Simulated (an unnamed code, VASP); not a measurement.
**GaP4 in VASP and in the unnamed code**

```
CELL_PARAMETERS angstrom
0.00000 4.95126 4.95126
4.95126 0.00000 4.95126
4.95126 4.95126 0.00000
ATOMIC_POSITIONS crystal
Ga 0.50000 0.50000 0.50000
P 0.66984 0.99048 0.66984
P 0.66984 0.66984 0.66984
P 0.99048 0.66984 0.66984
P 0.66984 0.66984 0.99048
```

Alike in both runs: functional PBE; k mesh 8 × 8 × 8; occupations gaussian, width 0.1 eV; no spin polarisation.

The unnamed code relaxed the structure, and its values are those at the end. VASP's run is a single point on that final structure, the one shown.

|  | VASP | unnamed code |
| --- | --- | --- |
| version | VASP 6.6.1 | unnamed code |
| potentials or method | VASP PAW PBE potentials, release 64 (Ga_d, P) | scalar-relativistic, plane waves, PAW |
| plane-wave cutoff (eV) | 520 | 420 |
| valence electrons in the cell | 33 | 33 |

VASP gave:

| Quantity | Value |
| --- | --- |
| gap on the k mesh at the Fermi level (eV) | none |
| pressure (GPa) | -0.1 |
| rms of the force components (eV/Å) | 0.066 |

Question: Which values does the unnamed code return?

Answer: gap on the k mesh at the Fermi level (eV): none; pressure (GPa): 0.0; rms of the force components (eV/Å): 0.008.

A gap of «none» marks a metal or a gap that the smearing closes. With one functional, cell and mesh, what is left measures potentials, basis and numerics. The unnamed code's warnings: xc potential rough in thin density.

Run times:

- unnamed code: 14 s of wall time on 1 thread of an AMD EPYC 9R45 (Zen 5), started by `dft run input.yaml --threads 1 --pin off --max-ram 2560MiB --backend cpu --events-out ev --progress --plain --runs-dir out`.

Each run was timed once on a shared host, so it is rough. The unnamed code's time covers its whole relaxation, of 3 steps. The unnamed code was a development build.
